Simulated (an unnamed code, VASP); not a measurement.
# Na2V2Te3: VASP beside the unnamed code

```
Na V Te
1.0
     5.38902    0.00000    0.00000
     0.00000    5.38902    0.00000
     0.00000    0.00000    6.85975
Na V Te
2 2 3
Cartesian
  0.0000 2.6945 0.0000
  2.6945 0.0000 0.0000
  0.0000 2.6945 3.4299
  2.6945 0.0000 3.4299
  2.6945 2.6945 1.8871
  2.6945 2.6945 4.9727
  0.0000 0.0000 0.0000
```

Alike in both runs: functional PBE; k mesh 3 × 3 × 2; occupations gaussian, width 0.2 eV; collinear spin.

The unnamed code relaxed the structure, and its values are those at the end. VASP's run is a single point on that final structure, the one shown.

|  | VASP | unnamed code |
| --- | --- | --- |
| version | VASP 6.6.1 | unnamed code |
| potentials or method | VASP PAW PBE potentials, release 64 (Na_pv, V_sv, Te) | scalar-relativistic, plane waves, PAW |
| plane-wave cutoff (eV) | 520 | 420 |
| valence electrons in the cell | 58 | 92 |

|  | VASP | unnamed code | unnamed code less VASP |
| --- | --- | --- | --- |
| gap on the k mesh at the Fermi level (eV) | none | none | - |
| pressure (GPa) | -0.2 | -0.2 | -0.04 |
| rms of the force components (eV/Å) | 0.015 | 0.017 | +0.0022 |
| net moment per atom (μB) | 1.00 | 1.00 | 0.000 |
| size of the moment on the site where the two differ most (μB) | 2.95 | 3.10 | +0.152 |

Site moments also hang on the region over which each program counts them. A gap of «none» marks a metal or a gap that the smearing closes. VASP's potentials hold 58 valence electrons a cell and the unnamed code's 92, so a difference there can come from the potentials and not from the codes.

The k mesh is coarse, so the values compare programs but aren't converged. Spin-orbit coupling is off throughout.

Time and hardware:

|  | VASP | unnamed code |
| --- | --- | --- |
| wall time | not given | 77 s |
| run on | 1 core | 1 thread |
| processor | AMD EPYC 7R43 (Zen 3) | Arm Neoverse V1 |
| launch command | `mpirun -np 1 vasp_std > vasp.out` | `dft run input.yaml --threads 1 --pin off --max-ram 2560MiB --backend cpu --events-out ev --progress --plain --runs-dir out` |

Each run was timed once on a shared host, so it is rough. The unnamed code's time covers its whole relaxation, of 7 steps. The unnamed code was a development build.
